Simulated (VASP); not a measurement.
Runs of VASP 6.6.1 on FeO (rocksalt type). The structure is that of space group Fm-3m (No. 225), or close to it. The cells are those of the table. 

```csv
task,cell,gap on the mesh (eV),pressure (GPa),moment (μB)
electric field gradients,"a = 2.986 Å, angles 60.0°, 2 atoms",none,13.1,3.99
single point,"a = 3.107 Å, angles 60.0°, 2 atoms",none,(b),4.00
single point,"a = 3.078 Å, angles 60.0°, 2 atoms",none,-5.1,4.00
single point,"a = 3.048 Å, angles 60.0°, 2 atoms",none,0.1,4.00
single point,"a = 3.017 Å, angles 60.0°, 2 atoms",none,6.1,4.00
single point,"a = 2.986 Å, angles 60.0°, 2 atoms",none,(a),3.99
electric field gradients,"a = 3.017 Å, angles 60.0°, 2 atoms",none,6.2,4.00
```

Alike in all rows: level PBE; potentials or basis VASP PAW PBE potentials, release 64 (Fe, O); spin collinear, ferromagnetic start; k mesh 16 × 16 × 16; cutoff (eV) 520; smearing fermi-dirac 0.08 eV.

Task: Fill in the values left out.

Result: (a) 13.2; (b) -9.4.

Caveats: a cell with one magnetic atom can't hold antiferromagnetic order, which such compounds often take; semilocal functionals often make such compounds metallic where correlation or magnetic order opens a gap, which also shifts bond lengths; the cell stands under pressure (at least some runs); the cell stands under tension (at least some runs).

A gap of «none» marks levels without a gap at the run's occupations.

Timing: 7 timed runs behind this (inputs of 2 atoms) took 87 s to 1.8 min of wall time each (median 99 s), on one MPI rank of Intel Xeon Platinum 8375C (Ice Lake). Launch command: `mpirun -np 1 vasp_std > vasp.out`. The hosts were shared, so the times are rough.
